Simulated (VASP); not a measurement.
Set up this calculation in VASP 6.6.1, as the native input.

```yaml
Task: single point
Functional: PBEsol
Potentials_or_basis: VASP PAW PBE potentials, release 64 (Cu)
Cutoff: 600 eV
k_mesh: 20 × 20 × 20
Occupations: gaussian, width 0.1 eV
Spin: no spin polarisation
Dipole_correction: no
Further_INCAR_settings: ALGO = Normal; EDIFF = 1e-06; NBANDS = 12
```

The structure of Cu lies in POSCAR:

```
Cu
1.0
   -1.4156893689      1.4156893689      1.4156893689
    1.4156893689     -1.4156893689      1.4156893689
    1.4156893689      1.4156893689     -1.4156893689
Cu
1
Direct
    0.0000000000      0.0000000000      0.0000000000
```

This isn't the form of Cu at room conditions, which is fcc.

The input as run:

INCAR

```
SYSTEM = Cu
ALGO = Normal ; EDIFF = 1E-6
ENCUT = 600 ; GGA = PS
GGA_COMPAT = .False. ; ISIF = 2
ISMEAR = 0 ; LASPH = .True.
LCHARG = .False. ; LREAL = .False.
LWAVE = .False. ; NBANDS = 12
NELM = 120 ; PREC = Accurate
SIGMA = 0.1
```

KPOINTS

```
k-points
0
Gamma
  20 20 20
  0 0 0
```

Potentials or basis: VASP PAW PBE potentials, release 64 (Cu).

Command:

```console
$ cat potpaw_PBE.64/Cu/POTCAR > POTCAR
$ mpirun -np 1 vasp_std > vasp.out
```

Results of the run:

| Property | Result |
| --- | --- |
| Pressure | 0.9 GPa |
| Band gap on the k mesh | zero (an odd number of electrons rules out a gap without spin polarisation) |

Caveat: the PAW data sets were made with another functional, which shifts forces and pressure a little.

It took 28 s on 1 thread of Intel Xeon 8481C (shared host), peak memory 0.16 GiB.
